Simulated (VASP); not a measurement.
# HgRu (F-43m) in VASP: single point with r2SCAN

Aim: the single point of HgRu with r2SCAN.

All numbers are computed with VASP 6.6.1; they aren't measurements. Logs are shortened: lines on timing, memory, paths and dates and some standing lists are left out, and cuts for length are marked.

## Step 1: The cell of the first run

It takes space group F-43m (No. 216, cubic). The conventional cell has a = 5.396 Å, b = 5.396 Å, c = 5.396 Å, α = 90.00°, β = 90.00°, γ = 90.00°. Hg (site symmetry -43m) has 4 Ru at 2.34 Å within 3.1 Å. Within 3.1 Å of Ru (site symmetry -43m) lie 4 Hg at 2.34 Å.

## Step 2: Single point, r2SCAN

POSCAR

```
HgRu
1.0
    0.0000000000      2.6979270000      2.6979270000
    2.6979270000      0.0000000000      2.6979270000
    2.6979270000      2.6979270000      0.0000000000
Hg Ru
1 1
Direct
    0.0000000000      0.0000000000      0.0000000000
    0.2500000000      0.2500000000      0.2500000000
```

INCAR.step1

```
ALGO = Normal
EDIFF = 1E-5
ENCUT = 550
GGA = PE
GGA_COMPAT = F
ISMEAR = -1
LASPH = T
LCHARG = F
LREAL = F
LWAVE = T
NBANDS = 20
NELM = 120
PREC = Accurate
SIGMA = 0.0464
```

INCAR.step2

```
ALGO = Normal
EDIFF = 1E-6
ENCUT = 550
GGA_COMPAT = F
ISIF = 2
ISMEAR = -1
ISTART = 1
LASPH = T
LCHARG = T
LELF = T
LMIXTAU = T
LREAL = F
LVHAR = T
LWAVE = F
METAGGA = R2SCAN
NBANDS = 20
NELM = 120
PREC = Accurate
SIGMA = 0.0464
```

KPOINTS

```
k-points
0
Gamma
  6 6 6
```

Potentials or basis: VASP PAW PBE potentials, release 64 (Hg, Ru_pv).

On the command line:

```sh
> cat potpaw_PBE.64/Hg/POTCAR potpaw_PBE.64/Ru_pv/POTCAR > POTCAR
> cp INCAR.step1 INCAR
> mpirun -np 1 vasp_std > vasp.out
> cp INCAR.step2 INCAR
> mpirun -np 1 vasp_std > vasp.out
```

OUTCAR:

```text
EDIFF = 1E-6
   ENCUT = 550
   ISIF = 2
   ISMEAR = -1
   ISTART = 1
   LASPH = T
   LREAL = F
   METAGGA = R2SCAN
   NELM = 120
   PREC = Accurate

 ion  position               nearest neighbor table
   1  0.000  0.000  0.000-   2 2.34   2 2.34   2 2.34   2 2.34
   2  0.250  0.250  0.250-   1 2.34   1 2.34   1 2.34   1 2.34

  LATTYP: Found a face centered cubic cell.
 ALAT       =     5.3958540000

  Lattice vectors:

 A1 = (   0.0000000000,   2.6979270000,   2.6979270000)
 A2 = (   2.6979270000,   0.0000000000,   2.6979270000)
 A3 = (   2.6979270000,   2.6979270000,   0.0000000000)

Analysis of symmetry for initial positions (statically):
=====================================================================
 Subroutine PRICEL returns:
 Original cell was already a primitive cell.

 Routine SETGRP: Setting up the symmetry group for a
 face centered cubic supercell.

 Subroutine GETGRP returns: Found 24 space group operations
 (whereof 24 operations were pure point group operations)
 out of a pool of 48 trial point group operations.

The static configuration has the point symmetry T_d .

Analysis of symmetry for dynamics (positions and initial velocities):
=====================================================================
 Subroutine PRICEL returns:
 Original cell was already a primitive cell.

 Routine SETGRP: Setting up the symmetry group for a
 face centered cubic supercell.

 Subroutine GETGRP returns: Found 24 space group operations
 (whereof 24 operations were pure point group operations)
 out of a pool of 48 trial point group operations.

The dynamic configuration has the point symmetry T_d .

 Subroutine INISYM returns: Found 24 space group operations
 (whereof 24 operations are pure point group operations),
 and found     1 'primitive' translations

----------------------------------------------------------------------------------------

                                     Primitive cell

  volume of cell :      39.2754

  direct lattice vectors                    reciprocal lattice vectors
     0.000000000  2.697927000  2.697927000    -0.185327476  0.185327476  0.185327476
     2.697927000  0.000000000  2.697927000     0.185327476 -0.185327476  0.185327476
     2.697927000  2.697927000  0.000000000     0.185327476  0.185327476 -0.185327476

  length of vectors
     3.815444954  3.815444954  3.815444954     0.320996604  0.320996604  0.320996604

  position of ions in fractional coordinates (direct lattice)
     0.000000000  0.000000000  0.000000000
     0.250000000  0.250000000  0.250000000

  ion indices of the primitive-cell ions
   primitive index   ion index
                 1           1
                 2           2

----------------------------------------------------------------------------------------

 KPOINTS: k-points

Automatic generation of k-mesh.
 Grid dimensions read from file:
 generate k-points for:    6    6    6

 Generating k-lattice:

  Cartesian coordinates                     Fractional coordinates (reciprocal lattice)
    -0.030887913  0.030887913  0.030887913     0.166666667  0.000000000  0.000000000
     0.030887913 -0.030887913  0.030887913     0.000000000  0.166666667  0.000000000
     0.030887913  0.030887913 -0.030887913     0.000000000  0.000000000  0.166666667

  Length of vectors
     0.053499434  0.053499434  0.053499434

  Shift w.r.t. Gamma in fractional coordinates (k-lattice)
     0.000000000  0.000000000  0.000000000

 Subroutine IBZKPT returns following result:
 ===========================================

 Found     16 irreducible k-points:

 Following reciprocal coordinates:
            Coordinates               Weight
  0.000000  0.000000  0.000000      1.000000
  0.166667  0.000000  0.000000      8.000000
  0.333333  0.000000  0.000000      8.000000
  0.500000  0.000000  0.000000      4.000000
  0.166667  0.166667  0.000000      6.000000
  0.333333  0.166667  0.000000     24.000000
[... 8 lines left out ...]
 -0.333333  0.333333  0.166667     24.000000
 -0.333333  0.500000  0.166667     12.000000
   k-points           NKPTS =     16   k-points in BZ     NKDIM =     16   number of bands    NBANDS=     20
   number of dos      NEDOS =    301   number of ions     NIONS =      2
   total plane-waves  NPLWV =  27000
   dimension x,y,z NGX =    30 NGY =   30 NGZ =   30
   dimension x,y,z NGXF=    60 NGYF=   60 NGZF=   60
   ions per type =               1   1
   NGX,Y,Z   is equivalent  to a cutoff of  13.07, 13.07, 13.07 a.u.
   NGXF,Y,Z  is equivalent  to a cutoff of  26.14, 26.14, 26.14 a.u.
 SYSTEM =  unknown system
   PREC   = accura    normal or accurate (medium, high low for compatibility)
   ISTART =      1    job   : 0-new  1-cont  2-samecut
   ICHARG =      0    charge: 1-file 2-atom 10-const
   ISPIN  =      1    spin polarized calculation?
   LNONCOLLINEAR =      F non collinear calculations
   LSORBIT =      F    spin-orbit coupling
   LASPH  =      T    aspherical Exc in radial PAW
   ENCUT  =  550.0 eV  40.42 Ry    6.36 a.u.   7.30  7.30  7.30*2*pi/ulx,y,z
   NELM   =    120;   NELMIN=  2; NELMDL=  0     # of ELM steps
   EDIFF  = 0.1E-05   stopping-criterion for ELM
   LREAL  =      F    real-space projection
   EDIFFG = 0.1E-04   stopping-criterion for IOM
   NSW    =      0    number of steps for IOM
   IBRION =     -1    ionic relax: 0-MD 1-quasi-New 2-CG
   NFREE  =      0    steps in history (QN), initial steepest desc. (CG)
   ISIF   =      2    stress and relaxation
   ISYM   =      2    0-nonsym 1-usesym 2-fastsym
   POTIM  = 0.5000    time-step for ionic-motion
   TEBEG  =    0.0;   TEEND  =   0.0 temperature during run
   PSTRESS=    0.0 pullay stress
   NELECT =      26.0000    total number of electrons
   NUPDOWN=      -1.0000    fix difference up-down
   EMIN   =  10.00;   EMAX   =-10.00  energy-range for DOS
   EFERMI =   0.00;   METHOD = LEGACY
   ISMEAR =    -1;   SIGMA  =   0.05  broadening in eV -4-tet -1-fermi 0-gaus
   EFERMI_NEDOS =   21; number of points for ismear=-14 and -15
   IALGO  =     38    algorithm
   IMIX   =      4    mixing-type and parameters
     AMIX     =   0.40;   BMIX     =  1.00
     AMIX_MAG =   1.60;   BMIX_MAG =  1.00
  volume/ion in A,a.u.               =      19.64       132.52
  Fermi-wavevector in a.u.,A,eV,Ry     =   1.426787  2.696236 27.697660  2.035721
  Thomas-Fermi vector in A             =   2.547026
   LORBIT       =      0    0 simple, 1 ext, 2 COOP (PROOUT), +10 PAW based schemes
   METAGGA = R2SCAN    functional components
   LHFCALC =     F    Hartree Fock is set to
   AEXX    =    0.0000 exact exchange contribution
   IVDW    =     0    specifies the selected vdW correction
   LEPSILON=     F    determine dielectric tensor
   LRPA    =     F    only Hartree local field effects (RPA)
 non-spin polarized calculation
  energy-cutoff  :      550.00
  volume of cell :       39.28
 maximum number of plane-waves:      1167
 NGX is ok and might be reduce to    30

 number of electron      26.0000005 magnetization

 Free energy of the ion-electron system (eV)
  ---------------------------------------------------
  ext. energy  EPLUGINS =         0.00000000
  ---------------------------------------------------
  free energy    TOTEN  =       -69.07331948 eV

  energy without entropy =      -69.03030665  energy(sigma->0) =      -69.05181307

 E-fermi :   5.5620     XC(G=0): -12.3441

 val. band max:        5.5475164519   @ k =   0.5000   0.5000   0.0000
 cond. band min:       5.5798881151   @ k =   0.1667   0.1667   0.0000
 fundamental gap:      0.0323716633
 Fermi energy:         5.5619794951

 k-point     1 :       0.0000    0.0000    0.0000
  band No.  band energies     occupation
      1     -37.9767      2.00000
      2     -37.9767      2.00000
      3     -37.9767      2.00000
      4      -3.1929      2.00000
      5      -3.1929      2.00000
      6      -3.1176      2.00000
[... 12 lines left out ...]
     19      18.4016      0.00000
     20      18.6347      0.00000

 k-point     2 :       0.1667    0.0000    0.0000
  band No.  band energies     occupation
      1     -37.9807      2.00000
      2     -37.9760      2.00000
      3     -37.9760      2.00000
      4      -3.3171      2.00000
      5      -3.3171      2.00000
      6      -3.1579      2.00000
[... 12 lines left out ...]
     19      16.7986      0.00000
     20      18.5639      0.00000

 k-point     3 :       0.3333    0.0000    0.0000
  band No.  band energies     occupation
      1     -37.9884      2.00000
      2     -37.9746      2.00000
      3     -37.9746      2.00000
      4      -3.3144      2.00000
      5      -3.2950      2.00000
      6      -3.2950      2.00000
[... 12 lines left out ...]
     19      16.0289      0.00000
     20      19.5397      0.00000

 k-point     4 :       0.5000    0.0000    0.0000
  band No.  band energies     occupation
      1     -37.9922      2.00000
      2     -37.9739      2.00000
      3     -37.9739      2.00000
      4      -3.3920      2.00000
      5      -3.1656      2.00000
      6      -3.1656      2.00000
[... 12 lines left out ...]
     19      16.0287      0.00000
     20      19.5316      0.00000

 k-point     5 :       0.1667    0.1667    0.0000
  band No.  band energies     occupation
      1     -37.9827      2.00000
      2     -37.9754      2.00000
      3     -37.9754      2.00000
      4      -3.5292      2.00000
      5      -3.0739      2.00000
      6      -3.0739      2.00000
[... 12 lines left out ...]
     19      16.2610      0.00000
     20      17.3097      0.00000
[... 169 lines left out ...]
      6      -3.1200      2.00000
[... 12 lines left out ...]
     19      16.0233      0.00000
     20      16.2121      0.00000

 k-point    14 :       0.5000    0.3333    0.1667
  band No.  band energies     occupation
      1     -37.9914      2.00000
      2     -37.9763      2.00000
      3     -37.9728      2.00000
      4      -3.6106      2.00000
      5      -3.4177      2.00000
      6      -3.0971      2.00000
[... 12 lines left out ...]
     19      17.1787      0.00000
     20      18.4107      0.00000

 k-point    15 :      -0.3333    0.3333    0.1667
  band No.  band energies     occupation
      1     -37.9914      2.00000
      2     -37.9785      2.00000
      3     -37.9721      2.00000
      4      -3.6358      2.00000
      5      -3.4827      2.00000
      6      -3.1259      2.00000
[... 12 lines left out ...]
     19      17.3922      0.00000
     20      19.8587      0.00000

 k-point    16 :      -0.3333    0.5000    0.1667
  band No.  band energies     occupation
      1     -37.9949      2.00000
      2     -37.9765      2.00000
      3     -37.9714      2.00000
      4      -3.6549      2.00000
      5      -3.5331      2.00000
      6      -3.0878      2.00000
[... 12 lines left out ...]
     19      17.5971      0.00000
     20      18.3238      0.00000

------------------------ aborting loop because EDIFF is reached ----------------------------------------

  FORCE on cell =-STRESS in cart. coord.  units (eV):
  Direction    XX          YY          ZZ          XY          YZ          ZX
  --------------------------------------------------------------------------------------
  -------------------------------------------------------------------------------------
  Total       12.1891735     12.1891735     12.1891735      0.0000000      0.0000000     -0.0000000
  in kB      497.2379452    497.2379452    497.2379452      0.0000000      0.0000000     -0.0000000
  external PRESSURE =     497.2379452 kB  Pullay stress =       0.0000000 kB

 VOLUME and BASIS-vectors are now :
 -----------------------------------------------------------------------------
  energy-cutoff  :      550.00
  volume of cell :       39.28
      direct lattice vectors                 reciprocal lattice vectors
     0.000000000  2.697927000  2.697927000    -0.185327476  0.185327476  0.185327476
     2.697927000  0.000000000  2.697927000     0.185327476 -0.185327476  0.185327476
     2.697927000  2.697927000  0.000000000     0.185327476  0.185327476 -0.185327476

 POSITION                                       TOTAL-FORCE (eV/Angst)
 -----------------------------------------------------------------------------------
      0.00000      0.00000      0.00000        -0.000000     -0.000000      0.000000
      1.34896      1.34896      1.34896         0.000000      0.000000     -0.000000
 -----------------------------------------------------------------------------------
    total drift:                                0.000001      0.000001      0.000001

  FREE ENERGIE OF THE ION-ELECTRON SYSTEM (eV)
  ---------------------------------------------------
  free  energy   TOTEN  =       -69.0733194848 eV

  energy  without entropy=      -69.0303066456  energy(sigma->0) =      -69.05181307
```

Wall time 70 s (1 thread of Intel Xeon 8481C, shared host); peak memory 0.18 GiB.

What came out:

```yaml
Free_energy: -69.0733 eV
Pressure: 49.7 GPa
Band_gap_on_the_k_mesh: zero (bands 13 and 14 overlap by 0.44 eV)
```

Caveat: the cell stands under pressure; an empty level that is flat over the whole mesh can mark a ghost state of the potentials, or a narrow d or f band; the PAW data sets were made with another functional, which shifts forces and pressure a little; spin-orbit coupling is left out, which moves the levels of the heavy elements.

The gap in the log of VASP goes by the Fermi energy; the results here count the filled bands.